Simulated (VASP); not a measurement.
# Ge (I4_1/amd) in VASP: single point with r2SCAN

Aim: the single point of Ge with r2SCAN.

Program: VASP 6.6.1. These are calculated values, not measurements. Logs are shortened: lines on timing, memory, paths and dates and some standing lists are left out, and cuts for length are marked.

**1. The cell of the first run**

It takes space group I4_1/amd (No. 141, tetragonal). Conventional cell: a = 3.946 Å, b = 3.946 Å, c = 5.941 Å, α = 90.00°, β = 90.00°, γ = 90.00°. Ge (site symmetry -4m2) has 4 Ge at 2.47 Å within 3.3 Å.

**2. Single point, r2SCAN**

Input file POSCAR:

```
Ge
1.0
    0.0000000000      2.7903840000      2.9704500000
    2.7903840000      0.0000000000      2.9704500000
    2.7903840000      2.7903840000      0.0000000000
Ge
2
Direct
    0.0000000000      0.0000000000      0.0000000000
    0.2500000000      0.2500000000      0.2500000000
```

Input file INCAR.step1:

```
SYSTEM = Ge
ALGO     = Normal         ! electronic algorithm
EDIFF    = 1E-5           ! SCF threshold, eV
ENCUT    = 550            ! plane-wave cutoff, eV
GGA      = PE             ! functional
GGA_COMPAT= .FALSE.      
ISMEAR   = 0              ! smearing method
LASPH    = .TRUE.         ! aspherical terms in the spheres
LCHARG   = .FALSE.        ! write CHGCAR
LREAL    = .FALSE.        ! projectors in reciprocal space
LWAVE    = .TRUE.         ! write WAVECAR
NBANDS   = 21             ! bands
NELM     = 120            ! most SCF steps
PREC     = Accurate       ! precision mode
SIGMA    = 0.01           ! smearing width, eV
```

Input file INCAR.step2:

```
SYSTEM = Ge
ALGO     = Normal         ! electronic algorithm
EDIFF    = 1E-6           ! SCF threshold, eV
ENCUT    = 550            ! plane-wave cutoff, eV
GGA_COMPAT= .FALSE.      
ISIF     = 2              ! what is computed and relaxed
ISMEAR   = 0              ! smearing method
ISTART   = 1            
LASPH    = .TRUE.         ! aspherical terms in the spheres
LCHARG   = .TRUE.         ! write CHGCAR
LELF     = .TRUE.         ! ELF
LMIXTAU  = .TRUE.       
LREAL    = .FALSE.        ! projectors in reciprocal space
LVHAR    = .TRUE.       
LWAVE    = .FALSE.        ! write WAVECAR
METAGGA  = R2SCAN         ! meta-GGA
NBANDS   = 21             ! bands
NELM     = 120            ! most SCF steps
PREC     = Accurate       ! precision mode
SIGMA    = 0.01           ! smearing width, eV
```

Input file KPOINTS:

```
k-points
0
G
  10 10 10
  0 0 0
```

Potentials or basis: VASP PAW PBE potentials, release 64 (Ge_d).

Run with:

```console
cat potpaw_PBE.64/Ge_d/POTCAR > POTCAR
cp INCAR.step1 INCAR
mpirun -np 1 vasp_std > vasp.out
cp INCAR.step2 INCAR
mpirun -np 1 vasp_std > vasp.out
```

OUTCAR:

```text
SYSTEM = Ge
   EDIFF = 1E-6
   ENCUT = 550
   ISIF = 2
   ISMEAR = 0
   ISTART = 1
   LASPH = .TRUE.
   LREAL = .FALSE.
   METAGGA = R2SCAN
   NELM = 120
   PREC = Accurate

 ion  position               nearest neighbor table
   1  0.000  0.000  0.000-   2 2.47   2 2.47   2 2.47   2 2.47
   2  0.250  0.250  0.250-   1 2.47   1 2.47   1 2.47   1 2.47

  LATTYP: Found a body centered tetragonal cell.
 ALAT       =     3.9461988970
 C/A-ratio  =     1.5054740410

  Lattice vectors:

 A1 = (  -2.7903840000,   0.0000000000,   2.9704500000)
 A2 = (   2.7903840000,   0.0000000000,   2.9704500000)
 A3 = (   0.0000000000,   2.7903840000,  -2.9704500000)

Analysis of symmetry for initial positions (statically):
=====================================================================
 Subroutine PRICEL returns:
 Original cell was already a primitive cell.

 Routine SETGRP: Setting up the symmetry group for a
 body centered tetragonal supercell.

 Subroutine GETGRP returns: Found 16 space group operations
 (whereof  8 operations were pure point group operations)
 out of a pool of 16 trial point group operations.

The static configuration has the point symmetry D_2d.
 The point group associated with its full space group is D_4h.

Analysis of symmetry for dynamics (positions and initial velocities):
=====================================================================
 Subroutine PRICEL returns:
 Original cell was already a primitive cell.

 Routine SETGRP: Setting up the symmetry group for a
 body centered tetragonal supercell.

 Subroutine GETGRP returns: Found 16 space group operations
 (whereof  8 operations were pure point group operations)
 out of a pool of 16 trial point group operations.

The dynamic configuration has the point symmetry D_2d.
 The point group associated with its full space group is D_4h.

 Subroutine INISYM returns: Found 16 space group operations
 (whereof  8 operations are pure point group operations),
 and found     1 'primitive' translations

----------------------------------------------------------------------------------------

                                     Primitive cell

  volume of cell :      46.2573

  direct lattice vectors                    reciprocal lattice vectors
     0.000000000  2.790384000  2.970450000    -0.179186807  0.179186807  0.168324665
     2.790384000  0.000000000  2.970450000     0.179186807 -0.179186807  0.168324665
     2.790384000  2.790384000  0.000000000     0.179186807  0.179186807 -0.168324665

  length of vectors
     4.075514209  4.075514209  3.946198897     0.304218698  0.304218698  0.304218698

  position of ions in fractional coordinates (direct lattice)
     0.000000000  0.000000000  0.000000000
     0.250000000  0.250000000  0.250000000

  ion indices of the primitive-cell ions
   primitive index   ion index
                 1           1
                 2           2

----------------------------------------------------------------------------------------

 KPOINTS: k-points

Automatic generation of k-mesh.
 Grid dimensions read from file:
 generate k-points for:   10   10   10

 Generating k-lattice:

  Cartesian coordinates                     Fractional coordinates (reciprocal lattice)
    -0.017918681  0.017918681  0.016832466     0.100000000 -0.000000000  0.000000000
     0.017918681 -0.017918681  0.016832466    -0.000000000  0.100000000  0.000000000
     0.017918681  0.017918681 -0.016832466     0.000000000  0.000000000  0.100000000

  Length of vectors
     0.030421870  0.030421870  0.030421870

  Shift w.r.t. Gamma in fractional coordinates (k-lattice)
     0.000000000  0.000000000  0.000000000

 Subroutine IBZKPT returns following result:
 ===========================================

 Found    102 irreducible k-points:

 Following reciprocal coordinates:
            Coordinates               Weight
  0.000000  0.000000  0.000000      1.000000
  0.100000  0.000000  0.000000      8.000000
  0.200000  0.000000  0.000000      8.000000
  0.300000  0.000000  0.000000      8.000000
  0.400000  0.000000  0.000000      8.000000
  0.500000  0.000000  0.000000      4.000000
[... 16 lines left out ...]
  0.300000  0.300000  0.000000      2.000000
  0.400000  0.300000  0.000000      8.000000
 [... further k-points ...]
   k-points           NKPTS =    102   k-points in BZ     NKDIM =    102   number of bands    NBANDS=     21
   number of dos      NEDOS =    301   number of ions     NIONS =      2
   total plane-waves  NPLWV =  30720
   dimension x,y,z NGX =    32 NGY =   32 NGZ =   30
   dimension x,y,z NGXF=    64 NGYF=   64 NGZF=   60
   ions per type =               2
   NGX,Y,Z   is equivalent  to a cutoff of  13.05, 13.05, 12.64 a.u.
   NGXF,Y,Z  is equivalent  to a cutoff of  26.11, 26.11, 25.28 a.u.
 SYSTEM =  Ge
   PREC   = accura    normal or accurate (medium, high low for compatibility)
   ISTART =      1    job   : 0-new  1-cont  2-samecut
   ICHARG =      0    charge: 1-file 2-atom 10-const
   ISPIN  =      1    spin polarized calculation?
   LNONCOLLINEAR =      F non collinear calculations
   LSORBIT =      F    spin-orbit coupling
   LASPH  =      T    aspherical Exc in radial PAW
   ENCUT  =  550.0 eV  40.42 Ry    6.36 a.u.   7.79  7.79  7.55*2*pi/ulx,y,z
   NELM   =    120;   NELMIN=  2; NELMDL=  0     # of ELM steps
   EDIFF  = 0.1E-05   stopping-criterion for ELM
   LREAL  =      F    real-space projection
   EDIFFG = 0.1E-04   stopping-criterion for IOM
   NSW    =      0    number of steps for IOM
   IBRION =     -1    ionic relax: 0-MD 1-quasi-New 2-CG
   NFREE  =      0    steps in history (QN), initial steepest desc. (CG)
   ISIF   =      2    stress and relaxation
   ISYM   =      2    0-nonsym 1-usesym 2-fastsym
   POTIM  = 0.5000    time-step for ionic-motion
   TEBEG  =    0.0;   TEEND  =   0.0 temperature during run
   PSTRESS=    0.0 pullay stress
   NELECT =      28.0000    total number of electrons
   NUPDOWN=      -1.0000    fix difference up-down
   EMIN   =  10.00;   EMAX   =-10.00  energy-range for DOS
   EFERMI =   0.00;   METHOD = LEGACY
   ISMEAR =     0;   SIGMA  =   0.01  broadening in eV -4-tet -1-fermi 0-gaus
   EFERMI_NEDOS =   21; number of points for ismear=-14 and -15
   IALGO  =     38    algorithm
   IMIX   =      4    mixing-type and parameters
     AMIX     =   0.40;   BMIX     =  1.00
     AMIX_MAG =   1.60;   BMIX_MAG =  1.00
  volume/ion in A,a.u.               =      23.13       156.08
  Fermi-wavevector in a.u.,A,eV,Ry     =   1.384844  2.616975 26.093148  1.917792
  Thomas-Fermi vector in A             =   2.509310
   LORBIT       =      0    0 simple, 1 ext, 2 COOP (PROOUT), +10 PAW based schemes
   METAGGA = R2SCAN    functional components
   LHFCALC =     F    Hartree Fock is set to
   AEXX    =    0.0000 exact exchange contribution
   IVDW    =     0    specifies the selected vdW correction
   LEPSILON=     F    determine dielectric tensor
   LRPA    =     F    only Hartree local field effects (RPA)
 non-spin polarized calculation
 Gauss-broadening in eV      SIGMA  =   0.01
  energy-cutoff  :      550.00
  volume of cell :       46.26
 maximum number of plane-waves:      1376
   NGX = 15   NGY = 15   NGZ = 15

 number of electron      28.0000016 magnetization

 Free energy of the ion-electron system (eV)
  ---------------------------------------------------
  ext. energy  EPLUGINS =         0.00000000
  ---------------------------------------------------
  free energy    TOTEN  =       -27.70930491 eV

  energy without entropy =      -27.70929362  energy(sigma->0) =      -27.70929927

 E-fermi :   4.7765     XC(G=0): -10.7109

 val. band max:        4.7765146717   @ k =   0.0000   0.0000   0.0000
 cond. band min:       4.7765312862   @ k =   0.0000   0.0000   0.0000
 fundamental gap:      0.0000166145
 Fermi energy:         4.7765251228

 k-point     1 :       0.0000    0.0000    0.0000
  band No.  band energies     occupation
      1     -20.8724      2.00000
      2     -20.8723      2.00000
      3     -20.8578      2.00000
      4     -20.8325      2.00000
      5     -20.8273      2.00000
      6     -20.6425      2.00000
[... 13 lines left out ...]
     20      13.7600      0.00000
     21      15.0887      0.00000

 k-point     2 :       0.1000    0.0000    0.0000
  band No.  band energies     occupation
      1     -20.8779      2.00000
      2     -20.8725      2.00000
      3     -20.8625      2.00000
      4     -20.8233      2.00000
      5     -20.8202      2.00000
      6     -20.6457      2.00000
[... 13 lines left out ...]
     20      13.2336      0.00000
     21      14.3087      0.00000

 k-point     3 :       0.2000    0.0000    0.0000
  band No.  band energies     occupation
      1     -20.8874      2.00000
      2     -20.8765      2.00000
      3     -20.8627      2.00000
      4     -20.8078      2.00000
      5     -20.8071      2.00000
      6     -20.6523      2.00000
[... 13 lines left out ...]
     20      13.3993      0.00000
     21      13.6117      0.00000

 k-point     4 :       0.3000    0.0000    0.0000
  band No.  band energies     occupation
      1     -20.8947      2.00000
      2     -20.8807      2.00000
      3     -20.8585      2.00000
      4     -20.7964      2.00000
      5     -20.7951      2.00000
      6     -20.6581      2.00000
[... 13 lines left out ...]
     20      13.7475      0.00000
     21      13.8633      0.00000

 k-point     5 :       0.4000    0.0000    0.0000
  band No.  band energies     occupation
      1     -20.8987      2.00000
      2     -20.8823      2.00000
      3     -20.8545      2.00000
      4     -20.7907      2.00000
      5     -20.7879      2.00000
      6     -20.6612      2.00000
[... 13 lines left out ...]
     20      14.8034      0.00000
     21      15.3286      0.00000
[... 382 lines left out ...]
     20      14.6007      0.00000
     21      16.4534      0.00000

 k-point    22 :      -0.2000    0.2000    0.0000
  band No.  band energies     occupation
      1     -20.9030      2.00000
      2     -20.8869      2.00000
      3     -20.8395      2.00000
      4     -20.7979      2.00000
      5     -20.7753      2.00000
      6     -20.6799      2.00000
[... 13 lines left out ...]
     20      14.7909      0.00000
     21      15.5998      0.00000

 k-point    23 :       0.3000    0.3000    0.0000
  band No.  band energies     occupation
      1     -20.8997      2.00000
      2     -20.8997      2.00000
      3     -20.8746      2.00000
      4     -20.7826      2.00000
      5     -20.7472      2.00000
      6     -20.7298      2.00000
[... 13 lines left out ...]
     20      15.9340      0.00000
     21      16.5881      0.00000

 k-point    24 :       0.4000    0.3000    0.0000
  band No.  band energies     occupation
      1     -20.9080      2.00000
      2     -20.9049      2.00000
      3     -20.8615      2.00000
      4     -20.7685      2.00000
      5     -20.7645      2.00000
      6     -20.7116      2.00000
[... 13 lines left out ...]
     20      16.4071      0.00000
     21      17.0865      0.00000

 [... further k-points ...]

------------------------ aborting loop because EDIFF is reached ----------------------------------------

  FORCE on cell =-STRESS in cart. coord.  units (eV):
  Direction    XX          YY          ZZ          XY          YZ          ZX
  --------------------------------------------------------------------------------------
  -------------------------------------------------------------------------------------
  Total        0.3302783      0.3302783     -1.2682084      0.0000000     -0.0000000      0.0000000
  in kB       11.4395902     11.4395902    -43.9259370      0.0000000     -0.0000000      0.0000000
  external PRESSURE =      -7.0155855 kB  Pullay stress =       0.0000000 kB

 VOLUME and BASIS-vectors are now :
 -----------------------------------------------------------------------------
  energy-cutoff  :      550.00
  volume of cell :       46.26
      direct lattice vectors                 reciprocal lattice vectors
     0.000000000  2.790384000  2.970450000    -0.179186807  0.179186807  0.168324665
     2.790384000  0.000000000  2.970450000     0.179186807 -0.179186807  0.168324665
     2.790384000  2.790384000  0.000000000     0.179186807  0.179186807 -0.168324665

 POSITION                                       TOTAL-FORCE (eV/Angst)
 -----------------------------------------------------------------------------------
      0.00000      0.00000      0.00000         0.000000      0.000000      0.000000
      1.39519      1.39519      1.48523        -0.000000     -0.000000     -0.000000
 -----------------------------------------------------------------------------------
    total drift:                               -0.000000     -0.000000      0.000000

  FREE ENERGIE OF THE ION-ELECTRON SYSTEM (eV)
  ---------------------------------------------------
  free  energy   TOTEN  =       -27.7093049139 eV

  energy  without entropy=      -27.7092936173  energy(sigma->0) =      -27.70929927
```

Wall time 4.1 min (1 thread of Intel Xeon 8481C, shared host); peak memory 0.23 GiB.

What came out:

```
Free energy            : -27.7093 eV
Pressure               : -0.7 GPa
Band gap on the k mesh : zero (filled and empty bands touch)
```

Caveat: the stress differs along the axes, from -4 to 1 GPa; semilocal functionals underestimate gaps, and a narrow one can read as zero; the PAW data sets were made with another functional, which shifts forces and pressure a little.
